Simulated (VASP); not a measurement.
The system is TiO2.

```
Ti O
1.0
     4.51807    0.00000    0.00000
     0.00000    4.51807    0.00000
     0.00000    0.00000    2.85247
Ti O
2 4
Direct
  0.00000 0.00000 0.00000
  0.50000 0.50000 0.50000
  0.30500 0.30500 0.00000
  0.69500 0.69500 0.00000
  0.80500 0.19500 0.50000
  0.19500 0.80500 0.50000
```

```yaml
Program: VASP 6.6.1
Task: relaxation of cell and atoms
Functional: PBE
Potentials_or_basis: VASP PAW PBE potentials, release 64 (Ti_sv, O)
Cutoff: 600 eV
k_mesh: 4 × 4 × 6
Occupations: gaussian, width 0.01 eV
Spin: no spin polarisation
```

At the start: pressure 26.9 GPa; volume 9.70 Å³/atom.

**Question.** How do energy, volume and symmetry change on relaxing?

**Answer.** Over 9 steps the energy falls by 77.4 meV/atom and the volume is 10.67 Å³/atom (+10.0 %); space group P4_2/mnm (No. 136, to 0.1 Å) before and after.

Step by step:
| step | energy change (eV) | largest force (eV/Å) | pressure (GPa) | volume (Å³) |
| --- | --- | --- | --- | --- |
| 1 | 0.0000 | 0.6050 | 26.91 | 58.23 |
| 2 | 0.3614 | 0.7540 | -23.44 | 73.05 |
| 3 | -0.4578 | 0.2463 | -0.53 | 64.01 |
| 4 | -0.4583 | 0.2273 | 0.17 | 63.82 |
| 5 | -0.4583 | 0.2155 | 0.59 | 63.70 |
| 6 | -0.4638 | 0.0535 | 0.30 | 63.90 |
| 7 | -0.4643 | 0.0062 | 0.20 | 63.98 |
| 8 | -0.4643 | 0.0080 | -0.20 | 64.09 |
| 9 | -0.4643 | 0.0017 | -0.03 | 64.04 |

Final structure:
```
Ti O
1.0
     4.64451    0.00000    0.00000
     0.00000    4.64451    0.00000
     0.00000    0.00000    2.96887
Ti O
2 4
Direct
  0.00000 0.00000 0.00000
  0.50000 0.50000 0.50000
  0.30499 0.30499 0.00000
  0.69501 0.69501 0.00000
  0.80499 0.19501 0.50000
  0.19501 0.80499 0.50000
```

Run time: the PBE cell relaxation behind this (6 atoms in its input) took 5.5 min on one MPI rank of Intel Xeon 8481C. Command: `mpirun -np 1 vasp_std > vasp.out`. The host was shared with other jobs.
